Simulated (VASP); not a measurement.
# MgTe (F-43m) in VASP: settings compared, part 2 of 2

VASP 6.6.1. Earlier steps stand in the parts before.

## Step 4: Single point, PBE

Input file INCAR:

```
  PREC = Accurate
  ENCUT = 600
  EDIFF = 1E-6
  ISMEAR = -1
  SIGMA = 0.02
  LREAL = False
  LASPH = True
  NELM = 120
  ALGO = Normal
  ISIF = 2
  LWAVE = False
  LCHARG = False
  GGA = PE
  NBANDS = 11
  GGA_COMPAT = False
```

Input file KPOINTS:

```
Automatic mesh
0
Gamma
  8 8 8
```

Input file POSCAR:

```
MgTe
1.0
    0.0000000000      3.2319988239      3.2319988239
    3.2319988239      0.0000000000      3.2319988239
    3.2319988239      3.2319988239      0.0000000000
Te Mg
1 1
Direct
    0.2500000000      0.2500000000      0.2500000000
    0.0000000000      0.0000000000      0.0000000000
```

Potentials or basis: VASP PAW PBE potentials, release 64 (Te, Mg).

Run with:

```
> cat potpaw_PBE.64/Te/POTCAR potpaw_PBE.64/Mg/POTCAR > POTCAR
> mpirun -np 1 vasp_std > vasp.out
```

OUTCAR:

```text
PREC = Accurate
   ENCUT = 600
   EDIFF = 1E-6
   ISMEAR = -1
   LREAL = False
   LASPH = True
   NELM = 120
   ISIF = 2
   GGA = PE

 ion  position               nearest neighbor table
   1  0.250  0.250  0.250-   2 2.80   2 2.80   2 2.80   2 2.80
   2  0.000  0.000  0.000-   1 2.80   1 2.80   1 2.80   1 2.80

  LATTYP: Found a face centered cubic cell.
 ALAT       =     6.4639976478

  Lattice vectors:

 A1 = (   0.0000000000,   3.2319988239,   3.2319988239)
 A2 = (   3.2319988239,   0.0000000000,   3.2319988239)
 A3 = (   3.2319988239,   3.2319988239,   0.0000000000)

Analysis of symmetry for initial positions (statically):
=====================================================================
 Subroutine PRICEL returns:
 Original cell was already a primitive cell.

 Routine SETGRP: Setting up the symmetry group for a
 face centered cubic supercell.

 Subroutine GETGRP returns: Found 24 space group operations
 (whereof 24 operations were pure point group operations)
 out of a pool of 48 trial point group operations.

The static configuration has the point symmetry T_d .

Analysis of symmetry for dynamics (positions and initial velocities):
=====================================================================
 Subroutine PRICEL returns:
 Original cell was already a primitive cell.

 Routine SETGRP: Setting up the symmetry group for a
 face centered cubic supercell.

 Subroutine GETGRP returns: Found 24 space group operations
 (whereof 24 operations were pure point group operations)
 out of a pool of 48 trial point group operations.

The dynamic configuration has the point symmetry T_d .

 Subroutine INISYM returns: Found 24 space group operations
 (whereof 24 operations are pure point group operations),
 and found     1 'primitive' translations

----------------------------------------------------------------------------------------

                                     Primitive cell
[... 112 lines left out ...]
  volume/ion in A,a.u.               =      33.76       227.83
  Fermi-wavevector in a.u.,A,eV,Ry     =   0.804063  1.519460  8.796411  0.646518
  Thomas-Fermi vector in A             =   1.912049
   LORBIT       =      0    0 simple, 1 ext, 2 COOP (PROOUT), +10 PAW based schemes
   GGA     = PE    functional components
   LHFCALC =     F    Hartree Fock is set to
   AEXX    =    0.0000 exact exchange contribution
   IVDW    =     0    specifies the selected vdW correction
   LEPSILON=     F    determine dielectric tensor
   LRPA    =     F    only Hartree local field effects (RPA)
 non-spin polarized calculation
  energy-cutoff  :      600.00
  volume of cell :       67.52
 maximum number of plane-waves:      2272
 NGX is ok and might be reduce to    40
   NGX = 19   NGY = 19   NGZ = 19

 number of electron       8.0000000 magnetization

 Free energy of the ion-electron system (eV)
  ---------------------------------------------------
  ext. energy  EPLUGINS =         0.00000000
  ---------------------------------------------------
  free energy    TOTEN  =        -6.40096323 eV

  energy without entropy =       -6.40096323  energy(sigma->0) =       -6.40096323

 E-fermi :   2.2837     XC(G=0):  -7.8419

 val. band max:        1.8715032113   @ k =   0.0000   0.0000   0.0000
 cond. band min:       4.2825798388   @ k =   0.0000   0.0000   0.0000
 fundamental gap:      2.4110766275
 Fermi energy:         2.2837264227

 k-point     1 :       0.0000    0.0000    0.0000
  band No.  band energies     occupation
      1      -8.3058      2.00000
      2       1.8715      2.00000
      3       1.8715      2.00000
      4       1.8715      2.00000
      5       4.2826      0.00000
      6       7.3196      0.00000
      7       7.3196      0.00000
      8       7.3196      0.00000
      9      10.4452      0.00000
     10      10.4452      0.00000
     11      10.5791      0.00000
[... 309 lines left out ...]
 k-point    24 :      -0.3750    0.2500    0.1250
  band No.  band energies     occupation
      1      -7.6198      2.00000
      2      -1.0724      2.00000
      3       0.4126      2.00000
      4       1.0994      2.00000
      5       6.1863      0.00000
      6       6.7435      0.00000
      7       8.5421      0.00000
      8       9.0836      0.00000
      9      10.1527      0.00000
     10      11.8987      0.00000
     11      12.8805      0.00000

 [... further k-points ...]
[... 5 lines left out ...]
  --------------------------------------------------------------------------------------
  -------------------------------------------------------------------------------------
  Total        0.3040035      0.3040035      0.3040035      0.0000000      0.0000000      0.0000000
  in kB        7.2134924      7.2134924      7.2134924      0.0000000      0.0000000      0.0000000
  external PRESSURE =       7.2134924 kB  Pullay stress =       0.0000000 kB

 VOLUME and BASIS-vectors are now :
 -----------------------------------------------------------------------------
  energy-cutoff  :      600.00
  volume of cell :       67.52
      direct lattice vectors                 reciprocal lattice vectors
     0.000000000  3.231998824  3.231998824    -0.154703027  0.154703027  0.154703027
     3.231998824  0.000000000  3.231998824     0.154703027 -0.154703027  0.154703027
     3.231998824  3.231998824  0.000000000     0.154703027  0.154703027 -0.154703027

 POSITION                                       TOTAL-FORCE (eV/Angst)
 -----------------------------------------------------------------------------------
      1.61600      1.61600      1.61600        -0.000000     -0.000000     -0.000000
      0.00000      0.00000      0.00000         0.000000      0.000000      0.000000
 -----------------------------------------------------------------------------------
    total drift:                                0.000000      0.000000      0.000000

  FREE ENERGIE OF THE ION-ELECTRON SYSTEM (eV)
  ---------------------------------------------------
  free  energy   TOTEN  =        -6.4009632286 eV

  energy  without entropy=       -6.4009632286  energy(sigma->0) =       -6.40096323
```

OSZICAR:

```text
N       E                     dE             d eps       ncg     rms          rms(c)
DAV:   1     0.235368717392E+02    0.23537E+02   -0.30938E+03   638   0.604E+02
DAV:   2    -0.492753592002E+01   -0.28464E+02   -0.26970E+02   793   0.831E+01
DAV:   3    -0.657002782115E+01   -0.16425E+01   -0.16397E+01   791   0.219E+01
DAV:   4    -0.659406946075E+01   -0.24042E-01   -0.24040E-01   780   0.316E+00
DAV:   5    -0.659456975921E+01   -0.50030E-03   -0.50029E-03   788   0.428E-01    0.285E+00
DAV:   6    -0.642183871172E+01    0.17273E+00   -0.30999E-01   695   0.190E+00    0.185E+00
DAV:   7    -0.639738844822E+01    0.24450E-01   -0.19844E-01   718   0.163E+00    0.950E-01
DAV:   8    -0.640093787956E+01   -0.35494E-02   -0.11863E-02   695   0.515E-01    0.197E-01
DAV:   9    -0.640081703280E+01    0.12085E-03   -0.48599E-04   737   0.109E-01    0.849E-02
DAV:  10    -0.640097213774E+01   -0.15510E-03   -0.31104E-04   710   0.820E-02    0.453E-02
DAV:  11    -0.640096127400E+01    0.10864E-04   -0.34375E-05   745   0.210E-02    0.650E-03
DAV:  12    -0.640096310064E+01   -0.18266E-05   -0.64751E-06   722   0.109E-02    0.723E-03
DAV:  13    -0.640096322865E+01   -0.12801E-06   -0.73261E-07   622   0.368E-03
   1 F= -.64009632E+01 E0= -.64009632E+01  d E =-.724028E-11
```

Wall time 12 s (1 thread of Intel Xeon 6975P-C (Granite Rapids), shared host); peak memory 0.24 GiB.

What came out:

```yaml
Free_energy: -6.4010 eV
Pressure: 0.7 GPa
Band_gap_on_the_k_mesh: 2.41 eV, direct
```

Caveat: spin-orbit coupling is left out, which moves the levels of the heavy elements.

## Step 5: Single point, LDA

Input file INCAR:

```
  ALGO = Normal
  EDIFF = 1E-6
  ENCUT = 600
  GGA_COMPAT = False
  ISIF = 2
  ISMEAR = 0
  LASPH = True
  LCHARG = False
  LREAL = False
  LWAVE = False
  NBANDS = 11
  NELM = 120
  PREC = Accurate
  SIGMA = 0.01
```

Input file KPOINTS:

```
k-points
0
Gamma
  8 8 8
```

POSCAR is that of step 4.

Potentials or basis: VASP PAW LDA potentials, release 64 (Te, Mg).

Run with:

```
> cat potpaw_LDA.64/Te/POTCAR potpaw_LDA.64/Mg/POTCAR > POTCAR
> mpirun -np 1 vasp_std > vasp.out
```

It took 9.5 s on 1 thread of Intel Xeon 6975P-C (Granite Rapids), shared host; peak memory 0.2 GiB.

Results (log left out):

* Free energy: -7.2910 eV
* Pressure: -1.6 GPa
* Band gap on the k mesh: 2.20 eV, direct

Levels at points of the mesh, in eV from the valence-band top:
| k point | band 2 | band 3 | band 4 | band 5 | band 6 | band 7 |
| --- | --- | --- | --- | --- | --- | --- |
| (0.00, 0.00, 0.00) | 0.00 | 0.00 | 0.00 | 2.20 | 5.37 | 5.37 |
| (0.50, 0.00, 0.00) | -3.25 | -0.42 | -0.42 | 3.06 | 5.43 | 5.43 |
| (0.50, 0.50, 0.00) | -3.08 | -1.19 | -1.19 | 2.71 | 3.41 | 9.45 |

Caveat: spin-orbit coupling is left out, which moves the levels of the heavy elements.

## Step 6: The runs side by side

```csv
level,potentials or basis,k mesh,smearing,gap on the mesh (eV),pressure (GPa)
PBE,"VASP PAW PBE potentials, release 64 (Te, Mg)",4 × 4 × 4,gaussian 0.01 eV,2.41,0.8
PBE,"VASP PAW PBE potentials, release 64 (Te, Mg)",8 × 8 × 8,fermi-dirac 0.02 eV,2.41,0.7
LDA,"VASP PAW LDA potentials, release 64 (Te, Mg)",8 × 8 × 8,gaussian 0.01 eV,2.20,-1.6
```

Alike in all rows: task single point; no spin polarisation; cell as given; cutoff (eV) 600.

Caveats: some runs use coarse meshes; spin-orbit coupling is left out, which moves the levels of the heavy elements.

Total energies depend on the potentials used, so only differences within one code and one set of settings carry meaning.
